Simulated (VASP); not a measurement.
Runs of VASP 6.6.1 on MoS2. It takes space group P6_3/mmc (No. 194, hexagonal). The conventional cell has a = 3.169 Å, b = 3.169 Å, c = 12.324 Å, α = 90.00°, β = 90.00°, γ = 120.00°. Mo (site symmetry -6m2) has 6 S at 2.41 Å and 6 Mo at 3.17 Å within 3.2 Å. Within 3.2 Å of S (site symmetry 3m) lie 3 Mo at 2.41 Å and 7 S at 3.13 to 3.17 Å. 

| smearing | gap on the mesh (eV) | pressure (GPa) | largest force (eV/Å) |
| --- | --- | --- | --- |
| fermi-dirac 0.25 eV | 0.98 | (a) | 0.07 |
| fermi-dirac 0.15 eV | 0.97 | 1.9 | 0.08 |
| fermi-dirac 0.025 eV | 0.97 | 1.9 | 0.08 |
| fermi-dirac 0.1 eV | 0.97 | 1.9 | 0.08 |
| fermi-dirac 0.05 eV | 0.97 | 1.9 | 0.08 |

Alike in all rows: task single point; level PBE; potentials or basis VASP PAW PBE potentials, release 64 (Mo_sv, S); no spin polarisation; cell as given; k mesh 9 × 9 × 2; cutoff (eV) 500.

Question: Fill in the values left out.

Answer: (a) 2.0.

Caveats: this functional lacks dispersion, which binds layers or chains, so the pressure and a relaxed spacing across them are unreliable; so wide a smearing shifts energies and pressures (at least some runs).

A k mesh can miss the band edges, and the runs leave out spin-orbit coupling on Mo.

Run times: 5 timed runs behind this (PBE single point; inputs of 6 atoms) took 54 to 70 s of wall time each (median 65 s), on one MPI rank of Intel Xeon 8481C. Launch command: `mpirun -np 1 vasp_std > vasp.out`. The hosts were shared with other jobs.
